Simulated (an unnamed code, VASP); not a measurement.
## Two plane-wave programs on BP

Contents of POSCAR:

```
BP
1.0
    0.0056725000      2.2690000000      2.2690000000
    2.2746725000      0.0000000000      2.2746725000
    2.2690000000      2.2690000000      0.0056725000
B P
1 1
Direct
    0.0000000000      0.0000000000      0.0000000000
    0.7500000000      0.7500000000      0.7500000000
```

File INCAR.step1:

```
PREC = Accurate
ENCUT = 520
ISMEAR = 0
SIGMA = 0.05
LREAL = False
LASPH = True
NELM = 60
NBANDS = 11
GGA = PE
ALGO = Normal
EDIFF = 1E-4
LWAVE = True
LCHARG = False
```

Contents of INCAR.step2:

```
PREC = Accurate
ENCUT = 520
EDIFF = 1E-7
ISMEAR = 0
SIGMA = 0.05
LREAL = False
LASPH = True
NELM = 60
ALGO = Normal
ISIF = 2
LWAVE = False
LCHARG = False
METAGGA = R2SCAN
LMIXTAU = True
NBANDS = 11
ISTART = 1
```

Contents of KPOINTS:

```
regular mesh
0
Gamma
  10 10 10
```

Input for the unnamed code:

```yaml
crystal:
  lattice:
    - [0.0056725, 2.269, 2.269]
    - [2.2746725, 0.0, 2.2746725]
    - [2.269, 2.269, 0.0056725]
  atoms:
    - { symbol: B, position: [0.0, 0.0, 0.0] }
    - { symbol: P, position: [0.75, 0.75, 0.75] }
basis:
  ecutwfc: 500
kpoints:
  mp_grid: { grid: [10, 10, 10] }
hamiltonian:
  xc: r2scan
scf:
  occupations: { method: gaussian, width: 0.05 }
output:
  forces: true
  stress: true
  eigenvalues: true
```

Change from the starting cell: strain +0.0050 x Voigt [0, 0, 0, 0, 1, 0], atoms carried along.

Alike in both runs: task single point; functional r2SCAN; k mesh 10 × 10 × 10; occupations gaussian, width 0.05 eV; no spin polarisation.

|  | VASP | unnamed code |
| --- | --- | --- |
| version | VASP 6.6.1 | unnamed code |
| potentials or method | VASP PAW PBE potentials, release 64 (B, P), cutoff 520 eV | scalar-relativistic, plane waves, PAW |
| valence electrons in the cell | 8 | 8 |

```tsv
	VASP	unnamed code	unnamed code less VASP
gap on the k mesh at the Fermi level (eV)	1.44	1.41	-0.030
least direct gap on the mesh (eV)	3.58	3.54	-0.040
pressure (GPa)	-0.7	-0.2	+0.50
traceless stress, the component that is largest in VASP (GPa)	-1.07	-1.07	0.000
rms of the force components (eV/Å)	0.020	0.020	+0.0004
```

VASP's potentials were made for PBE, not for r2SCAN. Atom by atom the forces differ by 0.000 eV/Å (rms over components).

Time and hardware:

- unnamed code: 13 s of wall time on 1 thread of an Intel Xeon at 2.5 GHz (Skylake/Cascade Lake), started by `dft run input.yaml --threads 1 --pin off --max-ram 2560MiB --backend cpu --events-out ev --progress --plain --runs-dir out`.

Each run was timed once on a shared host, so it is rough. A time includes anything else that the run computed. The unnamed code was a development build.
